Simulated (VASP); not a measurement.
Write the native input for VASP 6.6.1 that does the following.

- Task: single point
- Functional: PBE
- Potentials or basis: VASP PAW PBE potentials, release 64 (Ti_sv)
- Cutoff: 500 eV
- k mesh: 11 × 11 × 11
- Occupations: gaussian, width 0.018 eV
- Spin: no spin polarisation
- Dipole correction: no
- Further INCAR settings: ALGO = Normal; EDIFF = 1e-06; NBANDS = 12

The structure of Ti lies in POSCAR:

```
Ti
1.0
   -1.6410000000      1.6410000000      1.6410000000
    1.6410000000     -1.6410000000      1.6410000000
    1.6410000000      1.6410000000     -1.6410000000
Ti
1
Direct
    0.0000000000      0.0000000000      0.0000000000
```

This isn't the form of Ti at room conditions, which is hcp.

The input as run:

INCAR

```
SYSTEM = Ti
PREC = Accurate ; ENCUT = 500
EDIFF = 1E-6 ; ISMEAR = 0
SIGMA = 0.018000000000000002 ; LREAL = .False.
LASPH = .True. ; NELM = 120
ALGO = Normal ; ISIF = 2
LWAVE = .False. ; LCHARG = .False.
GGA = PE ; NBANDS = 12
GGA_COMPAT = .False.
```

KPOINTS

```
regular mesh
0
Gamma
  11 11 11
  0 0 0
```

Potentials or basis: VASP PAW PBE potentials, release 64 (Ti_sv).

The run is started by

```console
$ cat potpaw_PBE.64/Ti_sv/POTCAR > POTCAR
$ mpirun -np 1 vasp_std > vasp.out
```

Results of the run:

The pressure is -3.2 GPa and the band gap on the k mesh is zero (bands 6 and 7 overlap by 1.57 eV).

Caveat: the cell stands under tension.

Run time: 8.8 s on 1 thread of Intel(R) Xeon(R) Platinum 8488C (Sapphire Rapids) (shared host), peak memory 0.14 GiB.
